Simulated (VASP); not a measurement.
RbTlS:

```
CELL_PARAMETERS angstrom
4.95765 0.00000 0.00000
-2.47883 4.29345 0.00000
0.00000 0.00000 4.78592
ATOMIC_POSITIONS crystal
Rb 0.33333 0.66667 0.50000
Tl 0.00000 0.00000 0.00000
S 0.66667 0.33333 0.00000
```

The cell was generated, and may not be a known phase.

```yaml
Program: VASP 6.6.1
Task: relaxation of cell and atoms
Functional: PBE
Potentials_or_basis: VASP PAW PBE potentials, release 64 (Rb_sv, Tl_d, S)
Cutoff: 500 eV
k_mesh: 3 × 3 × 3
Occupations: gaussian, width 0.15 eV
Spin: no spin polarisation
```

At the start: pressure 1.7 GPa; volume 33.96 Å³/atom.

Question: How do energy, volume and symmetry change on relaxing?

Answer: Over 3 steps the energy falls by 16.4 meV/atom and the volume is 36.40 Å³/atom (+7.2 %); space group P-6m2 (No. 187, to 0.1 Å) before and after.

Step by step:
```
step  energy change (eV)  largest force (eV/Å)  pressure (GPa)  volume (Å³)
   1              0.0000                0.0000            1.73       101.87
   2             -0.0467                0.0000            0.34       107.34
   3             -0.0492                0.0000           -0.04       109.19
```

Final structure:
```
CELL_PARAMETERS angstrom
5.12279 0.00000 0.00000
-2.56140 4.43647 0.00000
0.00000 0.00000 4.80431
ATOMIC_POSITIONS crystal
Rb 0.33333 0.66667 0.50000
Tl 0.00000 0.00000 0.00000
S 0.66667 0.33333 0.00000
```

Caveat: the k points lie up to 0.47 Å⁻¹ apart in the final cell.

Cost: the PBE cell relaxation behind this (3 atoms in its input) took 58 s of wall time on one MPI rank of Intel Xeon (Emerald Rapids). Launch command: `mpirun -np 1 vasp_std > vasp.out`. The host was shared with other jobs.
